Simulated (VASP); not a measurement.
Write the native input for VASP 6.6.1 that does the following.

| Quantity | Value |
| --- | --- |
| Task | single point |
| Functional | LDA |
| Potentials or basis | VASP PAW LDA potentials, release 64 (Co) |
| Cutoff | 520 eV |
| k mesh | 18 × 18 × 18 |
| Occupations | fermi-dirac, width 0.1 eV |
| Spin | no spin polarisation |
| Dipole correction | no |
| Further INCAR settings | ALGO = Normal; EDIFF = 1e-06; NBANDS = 10 |

The structure of Co lies in POSCAR:

```
Co
1.0
    0.0000000000      1.7098175739      1.7098175739
    1.7098175739      0.0000000000      1.7098175739
    1.7098175739      1.7098175739      0.0000000000
Co
1
Direct
    0.0000000000      0.0000000000      0.0000000000
```

This cell differs from its parent crystal: volume scaled by 1.04.

The input as run:

INCAR

```
SYSTEM = Co
  PREC = Accurate
  ENCUT = 520
  EDIFF = 1E-6
  ISMEAR = -1
  SIGMA = 0.1
  LREAL = .FALSE.
  LASPH = .TRUE.
  NELM = 80
  ALGO = Normal
  ISIF = 2
  LWAVE = .FALSE.
  LCHARG = .FALSE.
  NBANDS = 10
```

KPOINTS

```
regular mesh
0
G
  18 18 18
  0 0 0
```

Potentials or basis: VASP PAW LDA potentials, release 64 (Co).

Launch:

```sh
$ cat potpaw_LDA.64/Co/POTCAR > POTCAR
$ mpirun -np 1 vasp_std > vasp.out
```

Results of the run:

```yaml
Pressure: -11.8 GPa
```

Caveat: the run has no spin polarisation.

It took 10 s on 1 thread of Intel(R) Xeon(R) Platinum 8375C CPU @ 2.90GHz (Ice Lake) (shared host), peak memory 0.13 GiB.
